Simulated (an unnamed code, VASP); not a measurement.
# LaScP2: VASP beside the unnamed code

Contents of INCAR:

```
SYSTEM = LaScP2
PREC     = Accurate       ! precision mode
ENCUT    = 520            ! plane-wave cutoff, eV
EDIFF    = 1E-6           ! SCF threshold, eV
ISMEAR   = 1              ! smearing method
SIGMA    = 0.001          ! smearing width, eV
LREAL    = .FALSE.        ! projectors in reciprocal space
LASPH    = .TRUE.         ! aspherical terms in the spheres
NELM     = 100            ! most SCF steps
ALGO     = Normal         ! electronic algorithm
ISIF     = 2              ! what is computed and relaxed
LWAVE    = .FALSE.        ! write WAVECAR
LCHARG   = .FALSE.        ! write CHGCAR
GGA      = PE             ! functional
NBANDS   = 24             ! bands
```

File KPOINTS:

```
regular mesh
0
G
  6 6 6
  0 0 0
```

The input POSCAR:

```
LaScP2
1.0
    2.0197128741      1.1660817715      6.5536691555
   -2.0197128741      1.1660817715      6.5536691555
    0.0000000000     -2.3321635431      6.5536691555
Sc La P
1 1 2
Direct
    1.0000000000      0.0000000000      0.0000000000
    0.5000000000      0.5000000000      0.5000000000
    0.2598098302      0.2598098302      0.2598098302
    0.7401901698      0.7401901698      0.7401901698
```

Input for the unnamed code:

```yaml
crystal:
  lattice:
    - [2.0197128741, 1.1660817715, 6.5536691555]
    - [-2.0197128741, 1.1660817715, 6.5536691555]
    - [0.0, -2.3321635431, 6.5536691555]
  atoms:
    - { symbol: Sc, position: [1.0, 0.0, 0.0] }
    - { symbol: La, position: [0.5, 0.5, 0.5] }
    - { symbol: P, position: [0.2598098302, 0.2598098302, 0.2598098302] }
    - { symbol: P, position: [0.7401901698, 0.7401901698, 0.7401901698] }
kpoints:
  mp_grid: { grid: [6, 6, 6] }
hamiltonian:
  xc: pbe
scf:
  occupations: { method: cold, width: 0.001 }
  n_extra_bands: 5
output:
  forces: true
  stress: true
  eigenvalues: true
```

Alike in both runs: task single point; functional PBE; k mesh 6 × 6 × 6; no spin polarisation.

```csv
,VASP,unnamed code
version,VASP 6.6.1,unnamed code
potentials or method,"VASP PAW PBE potentials, release 64 (Sc_sv, La, P)",plane waves
plane-wave cutoff (eV),520,420
occupations,"methfessel-paxton of order 1, width 0.001 eV","cold, width 0.001 eV"
valence electrons in the cell,32,32
```

|  | VASP | unnamed code | unnamed code less VASP |
| --- | --- | --- | --- |
| pressure (GPa) | -0.5 | -0.5 | +0.03 |
| traceless stress, the component that is largest in VASP (GPa) | -0.19 | -0.17 | +0.018 |
| rms of the force components (eV/Å) | 0.007 | 0.001 | -0.0064 |

Atom by atom the forces differ by 0.008 eV/Å (rms over components).

Spin-orbit coupling is off throughout.

Time and hardware:

- unnamed code: 2.1 s of wall time on 4 threads (processor not recorded), started by `dft run input.yaml --threads 4 --pin off --max-ram 3686MiB --backend cpu --events-out ev --progress --plain --runs-dir out`.

Each time is that of a single run on a shared host, so it is rough. A time includes anything else that the run computed. The unnamed code was a development build. These times show the scale of the cost.
